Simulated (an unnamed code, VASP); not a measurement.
## HgTe in VASP and in the unnamed code

File INCAR:

```
  ALGO = Normal
  EDIFF = 1E-6
  ENCUT = 520
  GGA = PS
  ISIF = 2
  ISMEAR = 0
  LASPH = T
  LCHARG = F
  LREAL = F
  LWAVE = F
  NBANDS = 16
  NELM = 100
  PREC = Accurate
  SIGMA = 0.15
```

The input KPOINTS:

```
k-points
0
Gamma
  14 14 14
```

The input POSCAR:

```
HgTe
1.0
    0.0000000000      3.2235000000      3.2235000000
    3.2235000000      0.0000000000      3.2235000000
    3.2235000000      3.2235000000      0.0000000000
Hg Te
1 1
Direct
    0.0089553322      0.0089553322      0.0089553322
    0.7500000000      0.7500000000      0.7500000000
```

Input for the unnamed code:

```yaml
crystal:
  lattice:
    - [0.0, 3.2235, 3.2235]
    - [3.2235, 0.0, 3.2235]
    - [3.2235, 3.2235, 0.0]
  atoms:
    - { symbol: Hg, position: [0.0089553322, 0.0089553322, 0.0089553322] }
    - { symbol: Te, position: [0.75, 0.75, 0.75] }
basis:
  ecutwfc: 420
kpoints:
  mp_grid: { grid: [14, 14, 14] }
hamiltonian:
  xc: pbesol
scf:
  occupations: { method: gaussian, width: 0.15 }
output:
  forces: true
  stress: true
  eigenvalues: true
```

Change from the starting cell: all Hg atoms moved -0.100 Å, as atom 1 towards its neighbour atom 2 (Te) at 2.792 Å.

Alike in both runs: task single point; functional PBEsol; k mesh 14 × 14 × 14; occupations gaussian, width 0.15 eV; no spin polarisation.

```csv
,VASP,unnamed code
version,VASP 6.6.1,unnamed code
potentials or method,"VASP PAW PBE potentials, release 64 (Hg, Te)","scalar-relativistic, plane waves, PAW"
plane-wave cutoff (eV),520,420
valence electrons in the cell,18,36
```

```tsv
	VASP	unnamed code	unnamed code less VASP
gap on the k mesh at the Fermi level (eV)	none	none	-
pressure (GPa)	1.6	1.5	-0.13
traceless stress, the component that is largest in VASP (GPa)	-0.69	-0.67	+0.021
rms of the force components (eV/Å)	0.185	0.180	-0.0053
```

VASP's potentials were made for PBE, not for PBEsol. Atom by atom the forces differ by 0.005 eV/Å (rms over components). A gap of «none» marks a metal or a gap that the smearing closes. With one functional, cell and mesh, what is left measures potentials, basis and numerics. VASP's potentials hold 18 valence electrons a cell and the unnamed code's 36, so a difference there can come from the potentials and not from the codes.

Spin-orbit coupling is off throughout.

How long it took:

- unnamed code: 39 s of wall time on 1 thread of an Arm Neoverse V1, started by `dft run input.yaml --threads 1 --pin off --max-ram 2560MiB --backend cpu --events-out ev --progress --plain --runs-dir out`.

Each time is that of a single run on a host shared with other jobs, which can slow it. A run may also have computed things that aren't shown. The unnamed code was a development build.
